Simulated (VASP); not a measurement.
Write the native input for VASP 6.6.1 that does the following.

| Quantity | Value |
| --- | --- |
| Task | relaxation of cell and atoms |
| Functional | PBE |
| Potentials or basis | VASP PAW PBE potentials, release 64 (Tb_3, Ge_d, O), 4f in core |
| Cutoff | 600 eV |
| k mesh | 4 × 4 × 2 |
| Occupations | gaussian, width 0.15 eV |
| Spin | no spin polarisation |
| Dipole correction | no |
| Mended | yes |
| Further INCAR settings | ALGO = Normal; EDIFF = 1e-07; IBRION = 2; EDIFFG = -0.08; NSW = 36; ISIF = 3 |

The structure of Tb2GeO lies in POSCAR:

```
Tb2GeO
1.0
    3.4165901800      0.0000000000      0.0000000000
    0.0000000000      3.4165901800      0.0000000000
    0.0000000000      0.0000000000      6.6915236800
Tb Ge O
2 1 1
Direct
    0.5000000000      0.5000000000      0.2249650100
    0.5000000000      0.5000000000      0.7750349900
    0.0000000000      0.0000000000      0.5000000000
    0.0000000000      0.0000000000      0.0000000000
```

The cell was built from a structure type or drawn by symmetry, and may not be a known phase.

These files were run (other wordings do the same):

INCAR

```
SYSTEM = Tb2GeO
ALGO = Normal
EDIFF = 1E-7
EDIFFG = -0.08
ENCUT = 600
GGA = PE
GGA_COMPAT = .FALSE.
IBRION = 2
ISIF = 3
ISMEAR = 0
LASPH = .TRUE.
LCHARG = .FALSE.
LMAXMIX = 6
LREAL = .FALSE.
LWAVE = .FALSE.
NELM = 200
NELMIN = 4
NSW = 36
PREC = Accurate
SIGMA = 0.15
```

KPOINTS

```
k-points
0
G
  4 4 2
  0 0 0
```

Potentials or basis: VASP PAW PBE potentials, release 64 (Tb_3, Ge_d, O), 4f in core.

Run with:

```bash
$ cat potpaw_PBE.64/Tb_3/POTCAR potpaw_PBE.64/Ge_d/POTCAR potpaw_PBE.64/O/POTCAR > POTCAR
$ mpirun -np 1 vasp_std > vasp.out
```

Results of the run:

```
Relaxed volume                        : 17.81 Å³/atom
Relaxed cell                          : a = 3.175 Å, b = 3.175 Å, c = 7.065 Å, α = 90.00°, β = 90.00°, γ = 90.00°
Space group after relaxing (to 0.1 Å) : P4/mmm (No. 123)
Energy gained by relaxing             : 145.9 meV/atom
Ionic steps                           : 6
Pressure after relaxing               : 0.0 GPa
Largest force after relaxing          : 0.031 eV/Å
Band gap on the k mesh                : zero (bands 19 and 20 overlap by 0.55 eV)
```

Caveat: the k points lie up to 0.49 Å⁻¹ apart in the final cell, too coarse for converged energies and pressures of a metal; spin-orbit coupling is left out, which moves the levels of the heavy elements; the 4f electrons are frozen in the core, so they carry no moment and show no levels; the run has no spin polarisation.

Run time: 89 s on 1 thread of Intel(R) Xeon(R) 6975P-C (Granite Rapids), with other jobs on the host, peak memory 0.22 GiB.
